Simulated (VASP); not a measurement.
Set up this calculation in VASP 6.6.1, as the native input.

| Property | Result |
| --- | --- |
| Task | single point |
| Functional | PBE |
| Potentials or basis | VASP PAW PBE potentials, release 64 (In_d, As) |
| Cutoff | 500 eV |
| k mesh | 12 × 12 × 12 |
| Occupations | gaussian, width 0.05 eV |
| Spin | no spin polarisation |
| Dipole correction | no |
| Further INCAR settings | ALGO = Normal; EDIFF = 1e-06; NBANDS = 16 |

The structure of InAs lies in POSCAR:

```
InAs
1.0
    0.0000000000      3.0180000000      3.0180000000
    3.0180000000      0.0000000000      3.0180000000
    3.0180000000      3.0180000000      0.0000000000
In As
1 1
Direct
    0.0000000000      0.0000000000      0.0000000000
    0.7500000000      0.7500000000      0.7500000000
```

One way to write it, as run:

INCAR

```
ALGO = Normal
EDIFF = 1E-6
ENCUT = 500
GGA = PE
GGA_COMPAT = F
ISIF = 2
ISMEAR = 0
LASPH = T
LCHARG = T
LELF = T
LREAL = F
LVHAR = T
LWAVE = F
NBANDS = 16
NELM = 120
PREC = Accurate
SIGMA = 0.05
```

KPOINTS

```
k-points
0
Gamma
  12 12 12
```

Potentials or basis: VASP PAW PBE potentials, release 64 (In_d, As).

The run is started by

```sh
$ cat potpaw_PBE.64/In_d/POTCAR potpaw_PBE.64/As/POTCAR > POTCAR
$ mpirun -np 1 vasp_std > vasp.out
```

Results of the run:

The pressure is 4.3 GPa. The band gap on the k mesh is zero (filled and empty bands touch).

Caveat: the cell stands under pressure; semilocal functionals underestimate gaps, and a narrow one can read as zero; spin-orbit coupling is left out, which moves the levels of the heavy elements.

It took 42 s on 1 thread of Intel(R) Xeon(R) Processor (Emerald Rapids) (shared host), peak memory 0.21 GiB.
